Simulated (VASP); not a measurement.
# Co3Si8Ni (P4/mmm) in VASP: relaxation of cell and atoms with PBE

Aim: the relaxation of cell and atoms of Co3Si8Ni with PBE.

Everything below comes from runs of VASP 6.6.1. Logs are shortened: lines on timing, memory, paths and dates and some standing lists are left out, and cuts for length are marked.

### Step 1. The cell of the first run

It takes space group P4/mmm (No. 123, tetragonal). The conventional cell has a = 3.795 Å, b = 3.795 Å, c = 10.757 Å, α = 90.00°, β = 90.00°, γ = 90.00°. Within 3.1 Å of Co (site symmetry 4/mmm) lie 8 Si at 2.32 Å. Co (site symmetry 4mm) has 8 Si at 2.30 to 2.34 Å within 3.0 Å. Within 3.1 Å of Si (site symmetry 2mm) lie 4 Co at 2.32 to 2.34 Å and 6 Si at 2.66 to 2.68 Å. Within 3.0 Å of Si (site symmetry 2mm) lie 2 Co at 2.30 Å and 2 Ni at 2.34 Å and 6 Si at 2.66 to 2.75 Å. Ni (site symmetry 4/mmm) has 8 Si at 2.34 Å within 3.1 Å.

### Step 2. Relaxation of cell and atoms, PBE

Contents of INCAR:

```
SYSTEM = Co3Si8Ni
ALGO = Fast
EDIFF = 1E-6
EDIFFG = -0.01
ENCUT = 600
GGA = PE
IBRION = 2
ISIF = 3
ISMEAR = 0
LASPH = .TRUE.
LCHARG = .FALSE.
LREAL = .FALSE.
LWAVE = .FALSE.
NELM = 100
NSW = 100
PREC = Accurate
SIGMA = 0.1
```

Contents of KPOINTS:

```
k-points
0
G
  10 10 4
  0 0 0
```

Contents of POSCAR:

```
Co3Si8Ni
1.0
    3.7950919000      0.0000000000      0.0000000000
    0.0000000000      3.7950919000      0.0000000000
    0.0000000000      0.0000000000     10.7567548000
Co Si Ni
3 8 1
Direct
    0.0000000000      0.0000000000      0.0000000000
    0.5000000000      0.5000000000      0.2512990000
    0.5000000000      0.5000000000      0.7487010000
    0.5000000000      0.0000000000      0.1242070000
    0.0000000000      0.5000000000      0.3719500000
    0.5000000000      0.0000000000      0.6280500000
    0.0000000000      0.5000000000      0.8757930000
    0.5000000000      0.0000000000      0.3719500000
    0.0000000000      0.5000000000      0.6280500000
    0.5000000000      0.0000000000      0.8757930000
    0.0000000000      0.5000000000      0.1242070000
    0.0000000000      0.0000000000      0.5000000000
```

Potentials or basis: VASP PAW PBE potentials, release 64 (Co, Si, Ni).

On the command line:

```bash
> cat potpaw_PBE.64/Co/POTCAR potpaw_PBE.64/Si/POTCAR potpaw_PBE.64/Ni/POTCAR > POTCAR
> mpirun -np 1 vasp_std > vasp.out
```

OUTCAR:

```text
SYSTEM = Co3Si8Ni
   EDIFF = 1E-6
   EDIFFG = -0.01
   ENCUT = 600
   GGA = PE
   IBRION = 2
   ISIF = 3
   ISMEAR = 0
   LASPH = .TRUE.
   LREAL = .FALSE.
   NELM = 100
   NSW = 100
   PREC = Accurate

 ion  position               nearest neighbor table
   1  0.000  0.000  0.000-   4 2.32   7 2.32  10 2.32  11 2.32   7 2.32  11 2.32   4 2.32  10 2.32

   2  0.500  0.500  0.251-   5 2.30   8 2.30   8 2.30   5 2.30   4 2.34   4 2.34  11 2.34  11 2.34

   3  0.500  0.500  0.749-   6 2.30   9 2.30   6 2.30   9 2.30   7 2.34  10 2.34   7 2.34  10 2.34

   4  0.500  0.000  0.124-   1 2.32   1 2.32   2 2.34   2 2.34   8 2.66  10 2.67  11 2.68  11 2.68
                            11 2.68  11 2.68
   5  0.000  0.500  0.372-   2 2.30   2 2.30  12 2.34  12 2.34  11 2.66   8 2.68   8 2.68   8 2.68
                             8 2.68   9 2.75
   6  0.500  0.000  0.628-   3 2.30   3 2.30  12 2.34  12 2.34  10 2.66   9 2.68   9 2.68   9 2.68
                             9 2.68   8 2.75
   7  0.000  0.500  0.876-   1 2.32   1 2.32   3 2.34   3 2.34   9 2.66  11 2.67  10 2.68  10 2.68
                            10 2.68  10 2.68
   8  0.500  0.000  0.372-   2 2.30   2 2.30  12 2.34  12 2.34   4 2.66   5 2.68   5 2.68   5 2.68
                             5 2.68   6 2.75
   9  0.000  0.500  0.628-   3 2.30   3 2.30  12 2.34  12 2.34   7 2.66   6 2.68   6 2.68   6 2.68
                             6 2.68   5 2.75
  10  0.500  0.000  0.876-   1 2.32   1 2.32   3 2.34   3 2.34   6 2.66   4 2.67   7 2.68   7 2.68
                             7 2.68   7 2.68
  11  0.000  0.500  0.124-   1 2.32   1 2.32   2 2.34   2 2.34   5 2.66   7 2.67   4 2.68   4 2.68
                             4 2.68   4 2.68
  12  0.000  0.000  0.500-   5 2.34   6 2.34   8 2.34   9 2.34   5 2.34   9 2.34   6 2.34   8 2.34

  LATTYP: Found a simple tetragonal cell.
 ALAT       =     3.7950919000
 C/A-ratio  =     2.8343858551

  Lattice vectors:

 A1 = (   3.7950919000,   0.0000000000,   0.0000000000)
 A2 = (   0.0000000000,   3.7950919000,   0.0000000000)
 A3 = (   0.0000000000,   0.0000000000,  10.7567548000)

Analysis of symmetry for initial positions (statically):
=====================================================================
 Subroutine PRICEL returns:
 Original cell was already a primitive cell.

 Routine SETGRP: Setting up the symmetry group for a
 simple tetragonal supercell.

 Subroutine GETGRP returns: Found 16 space group operations
 (whereof 16 operations were pure point group operations)
 out of a pool of 16 trial point group operations.

The static configuration has the point symmetry D_4h.

Analysis of symmetry for dynamics (positions and initial velocities):
=====================================================================
 Subroutine PRICEL returns:
 Original cell was already a primitive cell.

 Routine SETGRP: Setting up the symmetry group for a
 simple tetragonal supercell.

 Subroutine GETGRP returns: Found 16 space group operations
 (whereof 16 operations were pure point group operations)
 out of a pool of 16 trial point group operations.

The dynamic configuration has the point symmetry D_4h.

 Subroutine INISYM returns: Found 16 space group operations
 (whereof 16 operations are pure point group operations),
 and found     1 'primitive' translations

----------------------------------------------------------------------------------------

                                     Primitive cell

  volume of cell :     154.9266

  direct lattice vectors                    reciprocal lattice vectors
     3.795091900  0.000000000  0.000000000     0.263498230  0.000000000  0.000000000
     0.000000000  3.795091900  0.000000000     0.000000000  0.263498230  0.000000000
     0.000000000  0.000000000 10.756754800     0.000000000  0.000000000  0.092964841

  length of vectors
     3.795091900  3.795091900 10.756754800     0.263498230  0.263498230  0.092964841

  position of ions in fractional coordinates (direct lattice)
     0.000000000  0.000000000  0.000000000
     0.500000000  0.500000000  0.251299000
     0.500000000  0.500000000  0.748701000
     0.500000000  0.000000000  0.124207000
     0.000000000  0.500000000  0.371950000
     0.500000000  0.000000000  0.628050000
     0.000000000  0.500000000  0.875793000
     0.500000000  0.000000000  0.371950000
     0.000000000  0.500000000  0.628050000
     0.500000000  0.000000000  0.875793000
     0.000000000  0.500000000  0.124207000
     0.000000000  0.000000000  0.500000000

  ion indices of the primitive-cell ions
   primitive index   ion index
                 1           1
                 2           2
                 3           3
                 4           4
                 5           5
                 6           6
                 7           7
                 8           8
                 9           9
                10          10
                11          11
                12          12

----------------------------------------------------------------------------------------

 KPOINTS: k-points

Automatic generation of k-mesh.
 Grid dimensions read from file:
 generate k-points for:   10   10    4

 Generating k-lattice:

  Cartesian coordinates                     Fractional coordinates (reciprocal lattice)
     0.026349823  0.000000000  0.000000000     0.100000000  0.000000000  0.000000000
     0.000000000  0.026349823  0.000000000     0.000000000  0.100000000  0.000000000
     0.000000000  0.000000000  0.023241210     0.000000000  0.000000000  0.250000000

  Length of vectors
     0.026349823  0.026349823  0.023241210

  Shift w.r.t. Gamma in fractional coordinates (k-lattice)
     0.000000000  0.000000000  0.000000000

 Subroutine IBZKPT returns following result:
 ===========================================

 Found     63 irreducible k-points:

 Following reciprocal coordinates:
            Coordinates               Weight
  0.000000  0.000000  0.000000      1.000000
  0.100000  0.000000  0.000000      4.000000
  0.200000  0.000000  0.000000      4.000000
  0.300000  0.000000  0.000000      4.000000
  0.400000  0.000000  0.000000      4.000000
  0.500000  0.000000  0.000000      2.000000
[... 16 lines left out ...]
  0.100000  0.000000  0.250000      8.000000
  0.200000  0.000000  0.250000      8.000000
 [... further k-points ...]
   k-points           NKPTS =     63   k-points in BZ     NKDIM =     63   number of bands    NBANDS=     41
   number of dos      NEDOS =    301   number of ions     NIONS =     12
   total plane-waves  NPLWV =  81000
   dimension x,y,z NGX =    30 NGY =   30 NGZ =   90
   dimension x,y,z NGXF=    60 NGYF=   60 NGZF=  180
   ions per type =               3   8   1
   NGX,Y,Z   is equivalent  to a cutoff of  13.14, 13.14, 13.91 a.u.
   NGXF,Y,Z  is equivalent  to a cutoff of  26.28, 26.28, 27.82 a.u.
 SYSTEM =  Co3Si8Ni
   PREC   = accura    normal or accurate (medium, high low for compatibility)
   ISTART =      0    job   : 0-new  1-cont  2-samecut
   ICHARG =      2    charge: 1-file 2-atom 10-const
   ISPIN  =      1    spin polarized calculation?
   LNONCOLLINEAR =      F non collinear calculations
   LSORBIT =      F    spin-orbit coupling
   LASPH  =      T    aspherical Exc in radial PAW
   ENCUT  =  600.0 eV  44.10 Ry    6.64 a.u.   7.58  7.58 21.48*2*pi/ulx,y,z
   NELM   =    100;   NELMIN=  2; NELMDL= -5     # of ELM steps
   EDIFF  = 0.1E-05   stopping-criterion for ELM
   LREAL  =      F    real-space projection
   EDIFFG = -.1E-01   stopping-criterion for IOM
   NSW    =    100    number of steps for IOM
   IBRION =      2    ionic relax: 0-MD 1-quasi-New 2-CG
   NFREE  =      1    steps in history (QN), initial steepest desc. (CG)
   ISIF   =      3    stress and relaxation
   ISYM   =      2    0-nonsym 1-usesym 2-fastsym
   POTIM  = 0.5000    time-step for ionic-motion
   TEBEG  =    0.0;   TEEND  =   0.0 temperature during run
   PSTRESS=    0.0 pullay stress
   NELECT =      69.0000    total number of electrons
   NUPDOWN=      -1.0000    fix difference up-down
   EMIN   =  10.00;   EMAX   =-10.00  energy-range for DOS
   EFERMI =   0.00;   METHOD = LEGACY
   ISMEAR =     0;   SIGMA  =   0.10  broadening in eV -4-tet -1-fermi 0-gaus
   EFERMI_NEDOS =   21; number of points for ismear=-14 and -15
   IALGO  =     68    algorithm
   IMIX   =      4    mixing-type and parameters
     AMIX     =   0.40;   BMIX     =  1.00
     AMIX_MAG =   1.60;   BMIX_MAG =  1.00
  volume/ion in A,a.u.               =      12.91        87.12
  Fermi-wavevector in a.u.,A,eV,Ry     =   1.250209  2.362552 21.266208  1.563022
  Thomas-Fermi vector in A             =   2.384214
   LORBIT       =      0    0 simple, 1 ext, 2 COOP (PROOUT), +10 PAW based schemes
   GGA     = PE    functional components
   LHFCALC =     F    Hartree Fock is set to
   AEXX    =    0.0000 exact exchange contribution
   IVDW    =     0    specifies the selected vdW correction
   LEPSILON=     F    determine dielectric tensor
   LRPA    =     F    only Hartree local field effects (RPA)
 conjugate gradient relaxation of ions
 non-spin polarized calculation
 RMM-DIIS sequential band-by-band and
 Gauss-broadening in eV      SIGMA  =   0.10
  energy-cutoff  :      600.00
  volume of cell :      154.93
 maximum number of plane-waves:      5224
   NGX = 15   NGY = 15   NGZ = 43

--------------------------------------- Ionic step        1  -------------------------------------------

 number of electron      69.0000008 magnetization

 Free energy of the ion-electron system (eV)
  ---------------------------------------------------
  ext. energy  EPLUGINS =         0.00000000
  ---------------------------------------------------
  free energy    TOTEN  =       -75.51171359 eV

  energy without entropy =      -75.49486517  energy(sigma->0) =      -75.50328938

------------------------ aborting loop because EDIFF is reached ----------------------------------------

  FORCE on cell =-STRESS in cart. coord.  units (eV):
  Direction    XX          YY          ZZ          XY          YZ          ZX
  --------------------------------------------------------------------------------------
  -------------------------------------------------------------------------------------
  Total       -0.3018166     -0.3018166     -0.2939160      0.0000000      0.0000000      0.0000000
  in kB       -3.1212445     -3.1212445     -3.0395411      0.0000000      0.0000000      0.0000000
  external PRESSURE =      -3.0940100 kB  Pullay stress =       0.0000000 kB
[... 77 lines left out ...]
  energy  without entropy=      -75.4943694050  energy(sigma->0) =      -75.50274064

--------------------------------------- Ionic step        3  -------------------------------------------

 number of electron      69.0000007 magnetization

 Free energy of the ion-electron system (eV)
  ---------------------------------------------------
  ext. energy  EPLUGINS =         0.00000000
  ---------------------------------------------------
  free energy    TOTEN  =       -75.51176661 eV

  energy without entropy =      -75.49494750  energy(sigma->0) =      -75.50335705

 E-fermi :  10.1104     XC(G=0): -11.7052

 val. band max:       10.1055380511   @ k =   0.4000   0.1000   0.5000
 cond. band min:      10.1176814237   @ k =   0.3000   0.1000   0.0000
 fundamental gap:      0.0121433726
 Fermi energy:        10.1104411890

 k-point     1 :       0.0000    0.0000    0.0000
  band No.  band energies     occupation
      1      -3.1346      2.00000
      2      -1.9177      2.00000
      3      -1.8686      2.00000
      4       0.9034      2.00000
      5       2.7712      2.00000
      6       3.5267      2.00000
[... 1045 lines left out ...]
     40      12.1550      0.00000
     41      13.7410      0.00000

 [... further k-points ...]

------------------------ aborting loop because EDIFF is reached ----------------------------------------

  FORCE on cell =-STRESS in cart. coord.  units (eV):
  Direction    XX          YY          ZZ          XY          YZ          ZX
  --------------------------------------------------------------------------------------
  -------------------------------------------------------------------------------------
  Total        0.0518201      0.0518201      0.0609228      0.0000000     -0.0000000      0.0000000
  in kB        0.5364314      0.5364314      0.6306604      0.0000000     -0.0000000      0.0000000
  external PRESSURE =       0.5678410 kB  Pullay stress =       0.0000000 kB
[... 27 lines left out ...]
  FREE ENERGIE OF THE ION-ELECTRON SYSTEM (eV)
  ---------------------------------------------------
  free  energy   TOTEN  =       -75.5117666093 eV

  energy  without entropy=      -75.4949474990  energy(sigma->0) =      -75.50335705

 reached required accuracy - stopping structural energy minimisation
```

Wall time 29 min (1 thread of Oxide Virtual Turin-like, shared host); peak memory 0.55 GiB.

Results:

- Free energy: -75.5118 eV
- Relaxed volume: 12.90 Å³/atom
- Relaxed cell: a = 3.794 Å, b = 3.794 Å, c = 10.753 Å, α = 90.00°, β = 90.00°, γ = 90.00°
- Space group after relaxing (to 0.1 Å): P4/mmm (No. 123)
- Energy gained by relaxing: 0.0 meV/atom
- Ionic steps: 3
- Pressure after relaxing: 0.1 GPa
- Largest force after relaxing: 0.007 eV/Å
- Band gap on the k mesh: zero (an odd number of electrons rules out a gap without spin polarisation)

Forces on the atoms (eV/Å):
```
Co   0.000  0.000  0.000
Co   0.000  0.000 -0.007
Co   0.000  0.000  0.007
Si   0.000  0.000  0.003
Si   0.000  0.000 -0.001
Si   0.000  0.000  0.001
Si   0.000  0.000 -0.003
Si   0.000  0.000 -0.001
Si   0.000  0.000  0.001
Si   0.000  0.000 -0.003
Si   0.000  0.000  0.003
Ni   0.000  0.000  0.000
```

Final structure:
```
Co Si Ni
1.0
     3.79383    0.00000    0.00000
     0.00000    3.79383    0.00000
     0.00000    0.00000   10.75326
Co Si Ni
3 8 1
Direct
  0.00000 0.00000 0.00000
  0.50000 0.50000 0.25129
  0.50000 0.50000 0.74871
  0.50000 0.00000 0.12421
  0.00000 0.50000 0.37195
  0.50000 0.00000 0.62805
  0.00000 0.50000 0.87579
  0.50000 0.00000 0.37195
  0.00000 0.50000 0.62805
  0.50000 0.00000 0.87579
  0.00000 0.50000 0.12421
  0.00000 0.00000 0.50000
```

Levels at points of the mesh, in eV from the Fermi level:
```
           k point  band 33  band 34  band 35  band 36  band 37  band 38
(0.00, 0.00, 0.00)    -0.47     0.48     0.55     1.22     1.39     2.49
(0.50, 0.00, 0.00)    -0.62    -0.58    -0.09     0.11     1.88     2.36
(0.50, 0.50, 0.00)    -1.58    -1.44    -1.06    -0.84     1.11     1.11
(0.00, 0.00, 0.50)     0.91     0.91     1.08     1.18     1.18     1.40
(0.50, 0.00, 0.50)    -0.50    -0.25    -0.15    -0.14     1.78     2.26
(0.50, 0.50, 0.50)    -1.55    -1.24    -1.18    -1.08     1.39     1.39
```

Caveat: the run has no spin polarisation.
